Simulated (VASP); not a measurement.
A run of VASP 6.6.1 is set up as follows.

The input INCAR:

```
PREC = Accurate
ENCUT = 520
EDIFF = 1E-6
ISMEAR = 0
SIGMA = 0.1
LREAL = F
LASPH = T
NELM = 60
ALGO = Normal
ISIF = 2
LWAVE = F
LCHARG = F
GGA = PE
NBANDS = 40
```

Contents of KPOINTS:

```
Automatic mesh
0
Gamma
  12 12 4
```

File POSCAR:

```
Zr3TiB4
1.0
    3.1245441832      0.0000000000      0.0000000000
   -1.5622720916      2.7059346379      0.0000000000
    0.0000000000      0.0000000000     12.2558850330
Zr Ti B
3 1 4
Direct
    0.0000000000      0.0000000000      0.7273696419
    0.0000000000      0.0000000000      0.2726303581
    0.3333333333      0.6666666667      0.5000000000
    0.0000000000      0.0000000000      0.0000000000
    0.3333333333      0.6666666667      0.8702567388
    0.6666666667      0.3333333333      0.8699802818
    0.3333333333      0.6666666667      0.1297432612
    0.6666666667      0.3333333333      0.1300197182
```

Potentials or basis: VASP PAW PBE potentials, release 64 (Zr_sv, Ti_sv, B).

The run is started by

```console
$ cat potpaw_PBE.64/Zr_sv/POTCAR potpaw_PBE.64/Ti_sv/POTCAR potpaw_PBE.64/B/POTCAR > POTCAR
$ mpirun -np 1 vasp_std > vasp.out
```

(1) What does it give for the band gap on the k mesh?

(2) Predict the largest force.

(3) What does it give for the pressure?

Results:

(1) zero (bands 30 and 31 overlap by 0.79 eV).

(2) 0.009 eV/Å.

(3) 0.1 GPa.

Cost: the PBE single point behind this (8 atoms in its input) took 2.4 min (wall time) on one MPI rank of Intel Xeon 6975P-C (Granite Rapids). The host was shared with other jobs.
